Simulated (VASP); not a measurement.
# MoS2 in VASP: settings compared, part 2 of 2

VASP 6.6.1. Earlier steps stand in the parts before.

**4. Relaxation of cell and atoms, LDA**

This run uses another cell than the first one.

File INCAR:

```
  ALGO = Normal
  DIPOL = 0.5 0.5 0.294
  EDIFF = 1E-7
  EDIFFG = -0.005
  ENCUT = 500
  GGA_COMPAT = False
  IBRION = 2
  IDIPOL = 3
  ISIF = 3
  ISMEAR = -1
  LASPH = True
  LATTICE_CONSTRAINTS = .TRUE. .TRUE. .FALSE.
  LCHARG = False
  LDIPOL = True
  LREAL = False
  LWAVE = False
  NELM = 120
  NELMDL = -8
  NELMIN = 4
  NSW = 80
  PREC = Accurate
  SIGMA = 0.02
```

File KPOINTS:

```
k-points
0
Gamma
  12 12 1
```

File POSCAR:

```
MoS2
1.0
    3.1851968054      0.0000000000      0.0000000000
   -1.5925984027      2.7584613495      0.0000000000
    0.0000000000      0.0000000000     30.5725179208
Mo S
1 2
Direct
    0.3333333333      0.6666666667      0.2943820337
    0.6666666667      0.3333333333      0.3454923977
    0.6666666667      0.3333333333      0.2432716697
```

Potentials or basis: VASP PAW LDA potentials, release 64 (Mo_sv, S).

Launch:

```sh
$ cat potpaw_LDA.64/Mo_sv/POTCAR potpaw_LDA.64/S/POTCAR > POTCAR
$ mpirun -np 1 vasp_std > vasp.out
```

OUTCAR:

```text
EDIFF = 1E-7
   EDIFFG = -0.005
   ENCUT = 500
   IBRION = 2
   ISIF = 3
   ISMEAR = -1
   LASPH = True
   LREAL = False
   NELM = 120
   NELMDL = -8
   NELMIN = 4
   NSW = 80
   PREC = Accurate

 ion  position               nearest neighbor table
   1  0.333  0.667  0.294-   2 2.41   3 2.41   2 2.41   3 2.41   2 2.41   3 2.41
   2  0.667  0.333  0.345-   1 2.41   1 2.41   1 2.41
   3  0.667  0.333  0.243-   1 2.41   1 2.41   1 2.41

  LATTYP: Found a hexagonal cell.
 ALAT       =     3.1851968054
 C/A-ratio  =     9.5983136329

  Lattice vectors:

 A1 = (   3.1851968054,   0.0000000000,   0.0000000000)
 A2 = (  -1.5925984027,   2.7584613495,   0.0000000000)
 A3 = (   0.0000000000,   0.0000000000,  30.5725179208)

Analysis of symmetry for initial positions (statically):
=====================================================================
 Subroutine PRICEL returns:
 Original cell was already a primitive cell.

 Routine SETGRP: Setting up the symmetry group for a
 hexagonal supercell.

 Subroutine GETGRP returns: Found 12 space group operations
 (whereof  6 operations were pure point group operations)
 out of a pool of 24 trial point group operations.

[... 413 lines left out ...]
  ---------------------------------------------------
  free  energy   TOTEN  =       -24.3674051392 eV

  energy  without entropy=      -24.3674051392  energy(sigma->0) =      -24.36740514

 dipolmoment           0.000000      0.000000      0.000001 electrons x Angstroem

--------------------------------------- Ionic step        8  -------------------------------------------

 number of electron      25.9999998 magnetization

 dipolmoment           0.000000      0.000000     -0.000000 electrons x Angstroem

 Free energy of the ion-electron system (eV)
  ---------------------------------------------------
  ext. energy  EPLUGINS =         0.00000000
  ---------------------------------------------------
  free energy    TOTEN  =       -24.36741208 eV

  energy without entropy =      -24.36741208  energy(sigma->0) =      -24.36741208

 E-fermi :  -2.8842     XC(G=0):  -2.6029

 val. band max:       -3.4950671872   @ k =   0.3333   0.3333   0.0000
 cond. band min:      -1.6280032980   @ k =   0.3333   0.3333   0.0000
 fundamental gap:      1.8670638892
 Fermi energy:        -2.8842204615

 k-point     1 :       0.0000    0.0000    0.0000
  band No.  band energies     occupation
      1     -63.9014      2.00000
      2     -38.2973      2.00000
      3     -38.0015      2.00000
      4     -38.0015      2.00000
      5     -17.7300      2.00000
      6     -16.3361      2.00000
[... 359 lines left out ...]
      6     -15.3243      2.00000
[... 9 lines left out ...]
     16       0.3044      0.00000
     17       1.7629      0.00000

------------------------ aborting loop because EDIFF is reached ----------------------------------------

 vacuum level on the upper side and lower side of the slab       (xc-potential included)        -0.065        -0.065

  FORCE on cell =-STRESS in cart. coord.  units (eV):
  Direction    XX          YY          ZZ          XY          YZ          ZX
  --------------------------------------------------------------------------------------
  -------------------------------------------------------------------------------------
  Total       -0.0024362     -0.0024362     -0.0294954      0.0000000      0.0000000      0.0000000
  in kB       -0.0151361     -0.0151361     -0.1832528      0.0000000      0.0000000      0.0000000
  external PRESSURE =      -0.0711750 kB  Pullay stress =       0.0000000 kB
[... 18 lines left out ...]
  FREE ENERGIE OF THE ION-ELECTRON SYSTEM (eV)
  ---------------------------------------------------
  free  energy   TOTEN  =       -24.3674120826 eV

  energy  without entropy=      -24.3674120826  energy(sigma->0) =      -24.36741208

 reached required accuracy - stopping structural energy minimisation

 vacuum level on the upper side and lower side of the slab         2.598         2.597
```

OSZICAR:

```text
N       E                     dE             d eps       ncg     rms          rms(c)
DAV:   1     0.155004188432E+03    0.15500E+03   -0.12620E+04   950   0.111E+03
DAV:   2    -0.138243613087E+02   -0.16883E+03   -0.16645E+03   939   0.239E+02
DAV:   3    -0.257085300411E+02   -0.11884E+02   -0.11859E+02   872   0.625E+01
[... 106 lines left out ...]
DAV:   2    -0.243674205606E+02    0.32267E-04   -0.19605E-04   679   0.129E-01    0.172E-02
DAV:   3    -0.243674138062E+02    0.67544E-05   -0.56557E-05   728   0.423E-02    0.142E-02
DAV:   4    -0.243674121121E+02    0.16941E-05   -0.91001E-06   704   0.254E-02    0.459E-03
DAV:   5    -0.243674121165E+02   -0.43142E-08   -0.11096E-06   811   0.827E-03    0.524E-03
DAV:   6    -0.243674120826E+02    0.33900E-07   -0.35709E-07   579   0.366E-03
   8 F= -.24367412E+02 E0= -.24367412E+02  d E =-.476826E-05
```

CONTCAR:

```text
MoS2
   1.00000000000000
     3.1208728012485465    0.0000000000000000    0.0000000000000000
    -1.5604364006242732    2.7027551278334876    0.0000000000000000
     0.0000000000000000    0.0000000000000000   30.5725179207999993
  Mo              S
     1     2
Direct
     0.3333333332999970    0.6666666667000030    0.2943820337000034
     0.6666666667000030    0.3333333332999970    0.3451899419818351
     0.6666666667000030    0.3333333332999970    0.2435741254181645

  0.00000000E+00  0.00000000E+00  0.00000000E+00
  0.00000000E+00  0.00000000E+00  0.00000000E+00
  0.00000000E+00  0.00000000E+00  0.00000000E+00
```

Wall time 7.9 min (1 thread of Intel Xeon Platinum 8259CL at 2.50GHz (Skylake/Cascade Lake), shared host); peak memory 0.33 GiB.

Results:

| Quantity | Value |
| --- | --- |
| Free energy | -24.3674 eV |
| Relaxed cell | a = 3.121 Å, b = 3.121 Å, c = 30.573 Å, α = 90.00°, β = 90.00°, γ = 120.00° |
| Space group after relaxing (to 0.1 Å) | P-6m2 (No. 187) |
| Energy gained by relaxing | 19.1 meV/atom |
| Ionic steps | 8 |
| Band gap on the k mesh | 1.87 eV |

The path:
```csv
step,energy change (eV),largest force (eV/Å),pressure (GPa),volume (Å³)
1,0.0000,0.5901,-1.36,268.62
2,0.0213,0.9055,1.92,247.48
3,-0.0571,0.0518,0.00,258.58
4,-0.0571,0.0656,0.03,258.38
5,-0.0574,0.0297,0.02,258.03
6,-0.0574,0.0054,0.01,257.79
7,-0.0574,0.0079,-0.02,257.98
8,-0.0574,0.0006,-0.01,257.88
```

Final structure:
```
Mo S
1.0
     3.12087    0.00000    0.00000
    -1.56044    2.70276    0.00000
     0.00000    0.00000   30.57252
Mo S
1 2
Direct
  0.33333 0.66667 0.29438
  0.66667 0.33333 0.34519
  0.66667 0.33333 0.24357
```

Caveat: the relaxation moved the vacuum too, so the length across it says nothing of the material.

**5. Relaxation of cell and atoms, r2SCAN**

This run uses another cell than the first one.

POSCAR is that of step 4.

File INCAR.step1:

```
PREC = Accurate
ENCUT = 550
ISMEAR = -1
SIGMA = 0.02
LREAL = F
LASPH = T
NELM = 120
LDIPOL = T
IDIPOL = 3
DIPOL = 0.5 0.5 0.294
GGA = PE
ALGO = Normal
EDIFF = 1E-5
LWAVE = T
LCHARG = F
GGA_COMPAT = F
IBRION = 2
ISIF = 3
EDIFFG = -0.005
NELMIN = 4
NSW = 100
NELMDL = -8
LATTICE_CONSTRAINTS = .TRUE. .TRUE. .FALSE.
```

File INCAR.step2:

```
PREC = Accurate
ENCUT = 550
EDIFF = 1E-7
ISMEAR = -1
SIGMA = 0.02
LREAL = F
LASPH = T
NELM = 120
ALGO = Normal
ISIF = 3
LWAVE = F
LCHARG = F
LDIPOL = T
IDIPOL = 3
DIPOL = 0.5 0.5 0.294
METAGGA = R2SCAN
LMIXTAU = T
IBRION = 2
NSW = 80
EDIFFG = -0.005
ISTART = 1
GGA_COMPAT = F
NELMIN = 4
LATTICE_CONSTRAINTS = .TRUE. .TRUE. .FALSE.
```

File KPOINTS:

```
regular mesh
0
Gamma
  12 12 1
```

Potentials or basis: VASP PAW PBE potentials, release 64 (Mo_sv, S).

Launch:

```sh
$ cat potpaw_PBE.64/Mo_sv/POTCAR potpaw_PBE.64/S/POTCAR > POTCAR
$ cp INCAR.step1 INCAR
$ mpirun -np 1 vasp_std > vasp.out
$ cp INCAR.step2 INCAR
$ mpirun -np 1 vasp_std > vasp.out
```

OUTCAR:

```text
PREC = Accurate
   ENCUT = 550
   EDIFF = 1E-7
   ISMEAR = -1
   LREAL = F
   LASPH = T
   NELM = 120
   ISIF = 3
   METAGGA = R2SCAN
   IBRION = 2
   NSW = 80
   EDIFFG = -0.005
   ISTART = 1
   NELMIN = 4

 ion  position               nearest neighbor table
   1  0.333  0.667  0.294-   2 2.41   3 2.41   2 2.41   3 2.41   2 2.41   3 2.41
   2  0.667  0.333  0.345-   1 2.41   1 2.41   1 2.41
   3  0.667  0.333  0.243-   1 2.41   1 2.41   1 2.41

  LATTYP: Found a hexagonal cell.
 ALAT       =     3.1851968054
 C/A-ratio  =     9.5983136329

  Lattice vectors:

 A1 = (   3.1851968054,   0.0000000000,   0.0000000000)
 A2 = (  -1.5925984027,   2.7584613495,   0.0000000000)
 A3 = (   0.0000000000,   0.0000000000,  30.5725179208)

Analysis of symmetry for initial positions (statically):
=====================================================================
 Subroutine PRICEL returns:
 Original cell was already a primitive cell.

 Routine SETGRP: Setting up the symmetry group for a
 hexagonal supercell.

 Subroutine GETGRP returns: Found 12 space group operations
 (whereof  6 operations were pure point group operations)
 out of a pool of 24 trial point group operations.

The static configuration has the point symmetry C_3v.
 The point group associated with its full space group is D_3h.

[... 302 lines left out ...]

  energy  without entropy=      -45.0007134829  energy(sigma->0) =      -45.00071348

 dipolmoment           0.000000      0.000000     -0.000000 electrons x Angstroem

--------------------------------------- Ionic step        5  -------------------------------------------

 number of electron      25.9999999 magnetization

 dipolmoment           0.000000      0.000000      0.000000 electrons x Angstroem

 Free energy of the ion-electron system (eV)
  ---------------------------------------------------
  ext. energy  EPLUGINS =         0.00000000
  ---------------------------------------------------
  free energy    TOTEN  =       -45.00073565 eV

  energy without entropy =      -45.00073565  energy(sigma->0) =      -45.00073565

 E-fermi :  -2.9379     XC(G=0):  -2.5175

 val. band max:       -3.5234768540   @ k =   0.0000   0.0000   0.0000
 cond. band min:      -1.8362676026   @ k =   0.3333   0.3333   0.0000
 fundamental gap:      1.6872092514
 Fermi energy:        -2.9379353216

 k-point     1 :       0.0000    0.0000    0.0000
  band No.  band energies     occupation
      1     -66.3885      2.00000
      2     -39.8003      2.00000
      3     -39.5924      2.00000
      4     -39.5924      2.00000
      5     -18.3608      2.00000
      6     -16.9583      2.00000
[... 359 lines left out ...]
      6     -16.0741      2.00000
[... 9 lines left out ...]
     16       0.1986      0.00000
     17       1.6261      0.00000

------------------------ aborting loop because EDIFF is reached ----------------------------------------

 vacuum level on the upper side and lower side of the slab       (xc-potential included)         0.017         0.020

  FORCE on cell =-STRESS in cart. coord.  units (eV):
  Direction    XX          YY          ZZ          XY          YZ          ZX
  --------------------------------------------------------------------------------------
  -------------------------------------------------------------------------------------
  Total        0.0026911      0.0026911     -0.0141054      0.0000000      0.0000000     -0.0000000
  in kB        0.0160611      0.0160611     -0.0841827      0.0000000      0.0000000     -0.0000000
  external PRESSURE =      -0.0173535 kB  Pullay stress =       0.0000000 kB
[... 18 lines left out ...]
  FREE ENERGIE OF THE ION-ELECTRON SYSTEM (eV)
  ---------------------------------------------------
  free  energy   TOTEN  =       -45.0007356477 eV

  energy  without entropy=      -45.0007356477  energy(sigma->0) =      -45.00073565

 reached required accuracy - stopping structural energy minimisation

 vacuum level on the upper side and lower side of the slab         2.577         2.572
```

Run time: 78 min. Hardware: 1 thread of Intel Xeon Platinum 8259CL at 2.50GHz (Skylake/Cascade Lake), shared host; peak memory 0.51 GiB.

Results:

| Quantity | Value |
| --- | --- |
| Free energy | -45.0007 eV |
| Relaxed cell | a = 3.184 Å, b = 3.184 Å, c = 30.573 Å, α = 90.00°, β = 90.00°, γ = 120.00° |
| Space group after relaxing (to 0.1 Å) | P-6m2 (No. 187) |
| Energy gained by relaxing | 0.7 meV/atom |
| Ionic steps | 5 |
| Band gap on the k mesh | 1.69 eV (least direct gap 1.77 eV) |

The path:
```
step  energy change (eV)  largest force (eV/Å)  pressure (GPa)  volume (Å³)
   1              0.0000                0.2042           -0.22       268.62
   2             -0.0008                0.0637            0.20       266.60
   3             -0.0017                0.0501            0.02       267.44
   4             -0.0021                0.0101            0.00       268.23
   5             -0.0022                0.0012            0.00       268.46
```

Final structure:
```
Mo S
1.0
     3.18424    0.00000    0.00000
    -1.59212    2.75763    0.00000
     0.00000    0.00000   30.57252
Mo S
1 2
Cartesian
  0.0000 1.8384 9.0000
  1.5921 0.9192 10.5523
  1.5921 0.9192 7.4477
```

Caveat: the relaxation moved the vacuum too, so the length across it says nothing of the material; the PAW data sets were made with another functional, which shifts forces and pressure a little.

**6. The runs side by side**

| level | potentials or basis | cell | cutoff (eV) | gap on the mesh (eV) | relaxed volume (Å³/atom) |
| --- | --- | --- | --- | --- | --- |
| PBE | VASP PAW PBE potentials, release 64 (Mo_sv, S) | relaxed from a = 3.468, b = 3.468, c = 18.000 Å, angles 90.0, 90.0, 120.0°, 3 atoms, atomic positions A | 500 | 1.67 | 52.68 |
| PBEsol | VASP PAW PBE potentials, release 64 (Mo_sv, S) | relaxed from a = 3.185, b = 3.185, c = 30.573 Å, angles 90.0, 90.0, 120.0°, 3 atoms, atomic positions B | 500 | 1.81 | 87.04 |
| LDA | VASP PAW LDA potentials, release 64 (Mo_sv, S) | relaxed from a = 3.185, b = 3.185, c = 30.573 Å, angles 90.0, 90.0, 120.0°, 3 atoms, atomic positions B | 500 | 1.87 | 85.96 |
| r2SCAN | VASP PAW PBE potentials, release 64 (Mo_sv, S) | relaxed from a = 3.185, b = 3.185, c = 30.573 Å, angles 90.0, 90.0, 120.0°, 3 atoms, atomic positions B | 550 | 1.69 | 89.49 |

Alike in all rows: task relaxation of cell and atoms; no spin polarisation; k mesh 12 × 12 × 1; smearing fermi-dirac 0.02 eV.

Caveats: the relaxation moved the vacuum too, so the length across it says nothing of the material; the PAW data sets were made with another functional, which shifts forces and pressure a little (at least some runs); the volume moved by over 15 % at a fixed basis, so the end points are rough (at least some runs).

Absolute energies hang on the potentials; compare differences alone.
